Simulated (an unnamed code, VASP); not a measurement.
Two plane-wave programs on Sn

```
Sn
1.0
     3.38007    0.00000    0.00000
    -1.69004    2.92723    0.00000
     0.00000    0.00000    5.41578
Sn
2
Cartesian
  0.0000 1.9515 1.3539
  1.6900 0.9757 4.0618
```

Alike in both runs: functional r2SCAN; k mesh 12 × 12 × 6; occupations gaussian, width 0.1 eV; no spin polarisation.

The unnamed code relaxed the structure, and its values are those at the end. VASP's run is a single point on that final structure, the one shown.

|  | VASP | unnamed code |
| --- | --- | --- |
| version | VASP 6.6.1 | unnamed code |
| potentials or method | VASP PAW PBE potentials, release 64 (Sn_d) | scalar-relativistic, plane waves, PAW |
| plane-wave cutoff (eV) | 520 | 500 |
| valence electrons in the cell | 28 | 28 |

```csv
,VASP,unnamed code,unnamed code less VASP
gap on the k mesh at the Fermi level (eV),none,none,-
pressure (GPa),0.3,0.3,0.00
```

VASP's potentials were made for PBE, not for r2SCAN. A gap of «none» marks a metal or a gap that the smearing closes.

How long it took:

|  | unnamed code | VASP |
| --- | --- | --- |
| wall time | 22 s | not given |
| run on | 1 thread | 1 core |
| processor | virtual AMD Turin (Zen 5) | Intel Xeon 6975P-C (Granite Rapids) |
| launch command | `dft run input.yaml --threads 1 --pin off --max-ram 2560MiB --backend cpu --events-out ev --progress --plain --runs-dir out` | `mpirun -np 1 vasp_std > vasp.out` |

Each run was timed once on a host shared with other jobs, which can slow it. The unnamed code's time covers its whole relaxation, of 11 steps. The unnamed code was a development build.
